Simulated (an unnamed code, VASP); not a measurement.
One calculation of BaO, two programs

```xyz
2
Lattice="0.0000 2.6400 2.6400 2.6400 0.0000 2.6400 2.6400 2.6400 0.0000" Properties=species:S:1:pos:R:3 pbc="T T T"
Ba    0.0000    0.0000    0.0000
O     2.6400    2.6400    2.6400
```

Change from the starting cell: strain -0.040 along x and y, -0.040 along z, atoms carried along.

Alike in both runs: task single point; functional PBEsol; k mesh 8 × 8 × 8; occupations gaussian, width 0.05 eV; no spin polarisation.

|  | VASP | unnamed code |
| --- | --- | --- |
| version | VASP 6.6.1 | unnamed code |
| potentials or method | VASP PAW PBE potentials, release 64 (Ba_sv, O) | scalar-relativistic, plane waves, PAW |
| plane-wave cutoff (eV) | 600 | 420 |
| valence electrons in the cell | 16 | 16 |

VASP gave:

| Quantity | Value |
| --- | --- |
| gap on the k mesh at the Fermi level (eV) | 1.22 |
| least direct gap on the mesh (eV) | 1.22 |
| pressure (GPa) | 14.9 |

Question: What did the unnamed code give for the same quantities?

Answer: gap on the k mesh at the Fermi level (eV): 1.31; least direct gap on the mesh (eV): 1.31; pressure (GPa): 11.9.

VASP's potentials were made for PBE, not for PBEsol. The functional is the same, so the differences come from potentials, cutoffs and numerics.

Neither program's run includes spin-orbit coupling.
